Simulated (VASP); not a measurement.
# Ta2PtS4 (Cmmm) in VASP: relaxation of cell and atoms with PBE

Aim: the relaxation of cell and atoms of Ta2PtS4 with PBE.

All numbers are computed with VASP 6.6.1; they aren't measurements. Logs are shortened: lines on timing, memory, paths and dates and some standing lists are left out, and cuts for length are marked.

## 1. The cell of the first run

It takes space group Cmmm (No. 65, orthorhombic). Conventional cell: a = 7.316 Å, b = 10.363 Å, c = 3.638 Å, α = 90.00°, β = 90.00°, γ = 90.00°. Within 3.4 Å of Ta (site symmetry 2/m) lie 6 S at 2.58 to 2.59 Å. Within 3.3 Å of Pt (site symmetry mmm) lie 6 S at 2.52 to 2.53 Å. S (site symmetry 2mm) has 2 Pt at 2.53 Å and 2 Ta at 2.59 Å within 3.3 Å. Within 3.3 Å of S (site symmetry m2m) lie 1 Pt at 2.52 Å and 4 Ta at 2.58 Å.

The cell was generated, and may not be a known phase.

## 2. Relaxation of cell and atoms, PBE

INCAR

```
PREC = Accurate
ENCUT = 520
EDIFF = 1E-7
ISMEAR = 0
SIGMA = 0.1
LREAL = False
LASPH = True
NELM = 120
ALGO = Normal
ISIF = 3
LWAVE = False
LCHARG = False
GGA = PE
IBRION = 2
NSW = 90
EDIFFG = -0.04
GGA_COMPAT = False
NELMIN = 4
KPAR = 8
```

KPOINTS

```
Automatic mesh
0
Gamma
  4 4 6
```

POSCAR

```
Ta2PtS4
1.0
    3.6580209600     -5.1812867000      0.0000000000
    3.6580209600      5.1812867000      0.0000000000
    0.0000000000      0.0000000000      3.6379513700
Ta Pt S
2 1 4
Direct
    0.5000000000      0.0000000000      0.5000000000
    0.0000000000      0.5000000000      0.5000000000
    0.0000000000      0.0000000000      0.0000000000
    0.7590458400      0.7590458400      0.5000000000
    0.2409541600      0.2409541600      0.5000000000
    0.7564236600      0.2435763400      0.0000000000
    0.2435763400      0.7564236600      0.0000000000
```

Potentials or basis: VASP PAW PBE potentials, release 64 (Ta_pv, Pt, S).

Run with:

```sh
cat potpaw_PBE.64/Ta_pv/POTCAR potpaw_PBE.64/Pt/POTCAR potpaw_PBE.64/S/POTCAR > POTCAR
mpirun -np 8 vasp_std > vasp.out
```

OUTCAR:

```text
PREC = Accurate
   ENCUT = 520
   EDIFF = 1E-7
   ISMEAR = 0
   LREAL = False
   LASPH = True
   NELM = 120
   ISIF = 3
   GGA = PE
   IBRION = 2
   NSW = 90
   EDIFFG = -0.04
   NELMIN = 4

 ion  position               nearest neighbor table
   1  0.500  0.000  0.500-   6 2.58   7 2.58   6 2.58   7 2.58   4 2.59   5 2.59
   2  0.000  0.500  0.500-   6 2.58   7 2.58   6 2.58   7 2.58   4 2.59   5 2.59
   3  0.000  0.000  0.000-   6 2.52   7 2.52   4 2.53   5 2.53   4 2.53   5 2.53
   4  0.759  0.759  0.500-   3 2.53   3 2.53   1 2.59   2 2.59
   5  0.241  0.241  0.500-   3 2.53   3 2.53   1 2.59   2 2.59
   6  0.756  0.244  0.000-   3 2.52   2 2.58   1 2.58   1 2.58   2 2.58
   7  0.244  0.756  0.000-   3 2.52   2 2.58   1 2.58   1 2.58   2 2.58

  LATTYP: Found a base centered orthorhombic cell.
 ALAT       =     7.3160419200
 B/A-ratio  =     1.4164179912
 C/A-ratio  =     0.4972567694

  Lattice vectors:

 A1 = (   3.6580209600,  -5.1812867000,   0.0000000000)
 A2 = (   3.6580209600,   5.1812867000,   0.0000000000)
 A3 = (   0.0000000000,   0.0000000000,   3.6379513700)

Analysis of symmetry for initial positions (statically):
=====================================================================
 Subroutine PRICEL returns:
 Original cell was already a primitive cell.

 Routine SETGRP: Setting up the symmetry group for a
 base centered orthorhombic supercell.

 Subroutine GETGRP returns: Found  8 space group operations
 (whereof  8 operations were pure point group operations)
 out of a pool of  8 trial point group operations.

The static configuration has the point symmetry D_2h.

Analysis of symmetry for dynamics (positions and initial velocities):
=====================================================================
 Subroutine PRICEL returns:
 Original cell was already a primitive cell.

 Routine SETGRP: Setting up the symmetry group for a
 base centered orthorhombic supercell.

 Subroutine GETGRP returns: Found  8 space group operations
 (whereof  8 operations were pure point group operations)
 out of a pool of  8 trial point group operations.

The dynamic configuration has the point symmetry D_2h.

 Subroutine INISYM returns: Found  8 space group operations
 (whereof  8 operations are pure point group operations),
 and found     1 'primitive' translations

----------------------------------------------------------------------------------------

                                     Primitive cell

  volume of cell :     137.9020

  direct lattice vectors                    reciprocal lattice vectors
     3.658020960 -5.181286700  0.000000000     0.136685931 -0.096501126  0.000000000
     3.658020960  5.181286700  0.000000000     0.136685931  0.096501126  0.000000000
     0.000000000  0.000000000  3.637951370     0.000000000  0.000000000  0.274879980

  length of vectors
     6.342463970  6.342463970  3.637951370     0.167318591  0.167318591  0.274879980

  position of ions in fractional coordinates (direct lattice)
     0.500000000  0.000000000  0.500000000
     0.000000000  0.500000000  0.500000000
     0.000000000  0.000000000  0.000000000
     0.759045840  0.759045840  0.500000000
     0.240954160  0.240954160  0.500000000
     0.756423660  0.243576340  0.000000000
     0.243576340  0.756423660  0.000000000

  ion indices of the primitive-cell ions
   primitive index   ion index
                 1           1
                 2           2
                 3           3
                 4           4
                 5           5
                 6           6
                 7           7

----------------------------------------------------------------------------------------

 KPOINTS: Automatic mesh

Automatic generation of k-mesh.
 Grid dimensions read from file:
 generate k-points for:    4    4    6

 Generating k-lattice:

  Cartesian coordinates                     Fractional coordinates (reciprocal lattice)
     0.034171483 -0.024125281  0.000000000     0.250000000  0.000000000  0.000000000
     0.034171483  0.024125281  0.000000000     0.000000000  0.250000000  0.000000000
     0.000000000  0.000000000  0.045813330     0.000000000  0.000000000  0.166666667

  Length of vectors
     0.041829648  0.041829648  0.045813330

  Shift w.r.t. Gamma in fractional coordinates (k-lattice)
     0.000000000  0.000000000  0.000000000

 Subroutine IBZKPT returns following result:
 ===========================================

 Found     28 irreducible k-points:

 Following reciprocal coordinates:
            Coordinates               Weight
  0.000000  0.000000  0.000000      1.000000
  0.250000 -0.000000  0.000000      4.000000
  0.500000 -0.000000  0.000000      2.000000
  0.250000  0.250000  0.000000      2.000000
  0.500000  0.250000  0.000000      4.000000
 -0.250000  0.250000  0.000000      2.000000
[... 16 lines left out ...]
  0.250000 -0.000000  0.500000      4.000000
  0.500000 -0.000000  0.500000      2.000000
 [... further k-points ...]
   k-points           NKPTS =     28   k-points in BZ     NKDIM =     28   number of bands    NBANDS=     33
   number of dos      NEDOS =    301   number of ions     NIONS =      7
   total plane-waves  NPLWV =  64512
   dimension x,y,z NGX =    48 NGY =   48 NGZ =   28
   dimension x,y,z NGXF=    96 NGYF=   96 NGZF=   56
   ions per type =               2   1   4
   NGX,Y,Z   is equivalent  to a cutoff of  12.58, 12.58, 12.80 a.u.
   NGXF,Y,Z  is equivalent  to a cutoff of  25.16, 25.16, 25.59 a.u.
 SYSTEM =  unknown system
   PREC   = accura    normal or accurate (medium, high low for compatibility)
   ISTART =      0    job   : 0-new  1-cont  2-samecut
   ICHARG =      2    charge: 1-file 2-atom 10-const
   ISPIN  =      1    spin polarized calculation?
   LNONCOLLINEAR =      F non collinear calculations
   LSORBIT =      F    spin-orbit coupling
   LASPH  =      T    aspherical Exc in radial PAW
   ENCUT  =  520.0 eV  38.22 Ry    6.18 a.u.  11.79 11.79  6.76*2*pi/ulx,y,z
   NELM   =    120;   NELMIN=  4; NELMDL= -5     # of ELM steps
   EDIFF  = 0.1E-06   stopping-criterion for ELM
   LREAL  =      F    real-space projection
   EDIFFG = -.4E-01   stopping-criterion for IOM
   NSW    =     90    number of steps for IOM
   IBRION =      2    ionic relax: 0-MD 1-quasi-New 2-CG
   NFREE  =      1    steps in history (QN), initial steepest desc. (CG)
   ISIF   =      3    stress and relaxation
   ISYM   =      2    0-nonsym 1-usesym 2-fastsym
   POTIM  = 0.5000    time-step for ionic-motion
   TEBEG  =    0.0;   TEEND  =   0.0 temperature during run
   PSTRESS=    0.0 pullay stress
   NELECT =      56.0000    total number of electrons
   NUPDOWN=      -1.0000    fix difference up-down
   EMIN   =  10.00;   EMAX   =-10.00  energy-range for DOS
   EFERMI =   0.00;   METHOD = LEGACY
   ISMEAR =     0;   SIGMA  =   0.10  broadening in eV -4-tet -1-fermi 0-gaus
   EFERMI_NEDOS =   21; number of points for ismear=-14 and -15
   IALGO  =     38    algorithm
   IMIX   =      4    mixing-type and parameters
     AMIX     =   0.40;   BMIX     =  1.00
     AMIX_MAG =   1.60;   BMIX_MAG =  1.00
  volume/ion in A,a.u.               =      19.70       132.94
  Fermi-wavevector in a.u.,A,eV,Ry     =   1.212311  2.290935 19.996445  1.469697
  Thomas-Fermi vector in A             =   2.347799
   LORBIT       =      0    0 simple, 1 ext, 2 COOP (PROOUT), +10 PAW based schemes
   GGA     = PE    functional components
   LHFCALC =     F    Hartree Fock is set to
   AEXX    =    0.0000 exact exchange contribution
   IVDW    =     0    specifies the selected vdW correction
   LEPSILON=     F    determine dielectric tensor
   LRPA    =     F    only Hartree local field effects (RPA)
 conjugate gradient relaxation of ions
 non-spin polarized calculation
 Gauss-broadening in eV      SIGMA  =   0.10
  energy-cutoff  :      520.00
  volume of cell :      137.90
 maximum number of plane-waves:      3732
   NGX = 23   NGY = 23   NGZ = 13

--------------------------------------- Ionic step        1  -------------------------------------------

 number of electron      56.0000002 magnetization

 Free energy of the ion-electron system (eV)
  ---------------------------------------------------
  ext. energy  EPLUGINS =         0.00000000
  ---------------------------------------------------
  free energy    TOTEN  =       -47.44804559 eV

  energy without entropy =      -47.40474963  energy(sigma->0) =      -47.42639761

------------------------ aborting loop because EDIFF is reached ----------------------------------------

  FORCE on cell =-STRESS in cart. coord.  units (eV):
  Direction    XX          YY          ZZ          XY          YZ          ZX
  --------------------------------------------------------------------------------------
  -------------------------------------------------------------------------------------
  Total       -9.0115967     -7.2318995     -6.1771195      0.0000000      0.0000000      0.0000000
  in kB     -104.6987820    -84.0218547    -71.7671810      0.0000000      0.0000000      0.0000000
  external PRESSURE =     -86.8292726 kB  Pullay stress =       0.0000000 kB
[... 104 lines left out ...]
  FREE ENERGIE OF THE ION-ELECTRON SYSTEM (eV)
  ---------------------------------------------------
  free  energy   TOTEN  =       -47.7546002298 eV

  energy  without entropy=      -47.7158141551  energy(sigma->0) =      -47.73520719

[... ionic steps 4 to 27 ...]

--------------------------------------- Ionic step       28  -------------------------------------------

 number of electron      55.9999995 magnetization

------------------------ aborting loop because EDIFF is reached ----------------------------------------
[... 77 lines left out ...]
--------------------------------------- Ionic step       30  -------------------------------------------

 number of electron      55.9999995 magnetization

 Free energy of the ion-electron system (eV)
  ---------------------------------------------------
  ext. energy  EPLUGINS =         0.00000000
  ---------------------------------------------------
  free energy    TOTEN  =       -48.78440851 eV

  energy without entropy =      -48.74485758  energy(sigma->0) =      -48.76463304

 E-fermi :   7.8818     XC(G=0): -11.4770

 val. band max:        7.8755392251   @ k =   0.5000   0.2500   0.5000
 cond. band min:       7.8909289157   @ k =   0.5000  -0.0000   0.3333
 fundamental gap:      0.0153896906
 Fermi energy:         7.8817624495

 k-point     1 :       0.0000    0.0000    0.0000
  band No.  band energies     occupation
      1     -28.0312      2.00000
      2     -28.0071      2.00000
      3     -27.9221      2.00000
      4     -27.9046      2.00000
      5     -27.8991      2.00000
      6     -27.7032      2.00000
[... 853 lines left out ...]
     32       9.5147      0.00000
     33       9.6014      0.00000

 [... further k-points ...]

------------------------ aborting loop because EDIFF is reached ----------------------------------------

  FORCE on cell =-STRESS in cart. coord.  units (eV):
  Direction    XX          YY          ZZ          XY          YZ          ZX
  --------------------------------------------------------------------------------------
  -------------------------------------------------------------------------------------
  Total       -0.0235173      0.0754281     -0.1288311     -0.0000000      0.0000000      0.0000000
  in kB       -0.3135698      1.0057288     -1.7177832     -0.0000000      0.0000000      0.0000000
  external PRESSURE =      -0.3418747 kB  Pullay stress =       0.0000000 kB
[... 22 lines left out ...]
  FREE ENERGIE OF THE ION-ELECTRON SYSTEM (eV)
  ---------------------------------------------------
  free  energy   TOTEN  =       -48.7844085053 eV

  energy  without entropy=      -48.7448575815  energy(sigma->0) =      -48.76463304

 reached required accuracy - stopping structural energy minimisation
```

Wall time 12 min (8 MPI ranks of Intel Xeon Platinum 8259CL at 2.50GHz (Skylake/Cascade Lake), shared host); peak memory 0.37 GiB.

Results:

| Quantity | Value |
| --- | --- |
| Free energy | -48.7844 eV |
| Relaxed volume | 17.17 Å³/atom |
| Relaxed cell | a = 6.073 Å, b = 6.073 Å, c = 3.567 Å, α = 90.00°, β = 90.00°, γ = 114.03° |
| Space group after relaxing (to 0.1 Å) | Cmmm (No. 65) |
| Energy gained by relaxing | 190.9 meV/atom |
| Ionic steps | 30 |
| Pressure after relaxing | 0.0 GPa |
| Largest force after relaxing | 0.039 eV/Å |
| Band gap on the k mesh | zero (bands 28 and 29 overlap by 0.50 eV) |

Forces in eV/Å, atoms in the order of the input:
```
Ta   0.000  0.000  0.000
Ta   0.000  0.000  0.000
Pt   0.000  0.000  0.000
S   -0.010  0.000  0.000
S    0.010  0.000  0.000
S    0.000 -0.039  0.000
S    0.000  0.039  0.000
```

The path:
```csv
step,energy change (eV),largest force (eV/Å),pressure (GPa),volume (Å³)
1,0.0000,0.4881,-8.68,137.90
2,0.1210,1.0336,14.72,117.66
3,-0.3066,0.5529,0.15,128.02
4,-0.3067,0.5605,0.36,127.83
5,-0.3681,0.5773,0.43,127.41
6,-0.5175,0.7034,0.99,125.98
7,-0.5234,0.8516,3.79,122.31
8,-0.5661,0.8287,2.36,124.05
9,-0.6105,0.8034,0.97,125.05
10,-0.6714,0.6419,-2.38,127.63
11,-0.7402,0.6042,-1.99,127.17
12,-0.8949,0.4482,-0.74,125.75
13,-0.9259,0.7575,2.28,122.84
14,-0.9633,0.3950,0.63,124.29
15,-1.0906,0.2486,-0.39,124.19
16,-1.2488,0.0776,-2.35,123.84
17,-0.8457,1.7531,-4.10,122.61
18,-1.2673,0.0780,-2.64,123.73
19,-1.2734,0.2274,-3.18,123.54
20,-1.2748,0.1373,-2.98,123.62
21,-1.3149,0.2464,1.99,118.78
22,-1.3207,0.1955,0.62,120.00
23,-1.3331,0.1087,-0.11,120.02
24,-1.3331,0.1094,-0.12,120.02
25,-1.3346,0.0789,0.16,119.85
26,-1.3351,0.0497,0.45,119.68
27,-1.3359,0.0480,0.19,119.92
28,-1.3361,0.0473,-0.10,120.18
29,-1.3361,0.0474,-0.06,120.15
30,-1.3364,0.0390,-0.03,120.16
```

Final structure:
```yaml
crystal:
  lattice:
    - [3.30643, -5.09426, 0.00000]
    - [3.30643, 5.09426, 0.00000]
    - [0.00000, 0.00000, 3.56691]
  atoms:
    - { symbol: Ta, position: [0.50000, 0.00000, 0.50000] }
    - { symbol: Ta, position: [0.00000, 0.50000, 0.50000] }
    - { symbol: Pt, position: [0.00000, 0.00000, 0.00000] }
    - { symbol: S, position: [0.77359, 0.77359, 0.50000] }
    - { symbol: S, position: [0.22641, 0.22641, 0.50000] }
    - { symbol: S, position: [0.67234, 0.32766, 0.00000] }
    - { symbol: S, position: [0.32766, 0.67234, 0.00000] }
```

Levels at points of the mesh, in eV from the Fermi level:
| k point | band 24 | band 25 | band 26 | band 27 | band 28 | band 29 | band 30 | band 31 | band 32 | band 33 |
| --- | --- | --- | --- | --- | --- | --- | --- | --- | --- | --- |
| (0.00, 0.00, 0.00) | -2.26 | -1.95 | -1.85 | -1.46 | -0.73 | 0.25 | 0.29 | 0.61 | 0.88 | 0.88 |
| (0.50, 0.00, 0.00) | -2.37 | -2.01 | -1.38 | -0.96 | -0.79 | 0.18 | 0.18 | 0.66 | 1.30 | 1.65 |
| (0.50, 0.50, 0.00) | -2.86 | -2.83 | -2.27 | -1.15 | -0.56 | 0.07 | 0.85 | 0.93 | 1.36 | 1.48 |
| (0.00, 0.00, 0.50) | -3.06 | -2.35 | -1.23 | -0.56 | 0.01 | 0.14 | 0.44 | 0.86 | 1.35 | 1.89 |
| (0.50, 0.00, 0.50) | -3.08 | -2.54 | -1.55 | -0.50 | -0.39 | -0.22 | 0.72 | 1.27 | 1.63 | 1.72 |
| (0.50, 0.50, 0.50) | -3.14 | -2.94 | -2.08 | -0.91 | -0.18 | -0.01 | 0.81 | 1.36 | 1.54 | 2.21 |

Caveat: spin-orbit coupling is left out, which moves the levels of the heavy elements.
